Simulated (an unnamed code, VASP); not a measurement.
One calculation of Ga3As2N, two programs

```
Ga As N
1.0
     3.77008    0.00000    0.00000
    -1.88504    3.26498    0.00000
     0.00000    0.00000    9.23477
Ga As N
3 2 1
Direct
  0.33333 0.66667 0.66667
  0.66667 0.33333 0.33333
  0.00000 0.00000 0.00000
  0.66667 0.33333 0.83333
  0.33333 0.66667 0.16667
  0.00000 0.00000 0.50000
```

Alike in both runs: task relaxation of cell and atoms; functional PBE; k mesh 6 × 6 × 2; occupations gaussian, width 0.1 eV; no spin polarisation.

```csv
,VASP,unnamed code
version,VASP 6.6.1,unnamed code
potentials or method,"VASP PAW PBE potentials, release 64 (Ga_d, As, N)","scalar-relativistic, plane waves, PAW"
plane-wave cutoff (eV),600,420
valence electrons in the cell,54,74
```

VASP gave:

```
gap on the k mesh at the Fermi level, each at its own relaxed structure (eV)  : none
relaxed volume (Å³/atom)                                                      : 16.21
relaxed length of the cell vector where the two differ most in proportion (Å) : 9.723
```

Task: Which values does the unnamed code return?

Result: gap on the k mesh at the Fermi level, each at its own relaxed structure (eV): none; relaxed volume (Å³/atom): 16.19; relaxed length of the cell vector where the two differ most in proportion (Å): 9.693.

A gap of «none» marks a metal or a gap that the smearing closes. VASP's potentials hold 54 valence electrons a cell and the unnamed code's 74, so a difference there can come from the potentials and not from the codes.

Time and hardware:

|  | VASP | unnamed code |
| --- | --- | --- |
| wall time | not given | 50 s |
| run on | 1 core | 1 thread |
| processor | Intel Xeon 8259CL | Arm Neoverse V2 |
| launch command | `mpirun -np 1 vasp_std > vasp.out` | `dft run input.yaml --threads 1 --pin off --max-ram 2560MiB --backend cpu --events-out ev --progress --plain --runs-dir out` |

Each time is that of a single run on a shared host, so it is rough. The unnamed code's time covers its whole relaxation, of 9 steps. The unnamed code was a development build.
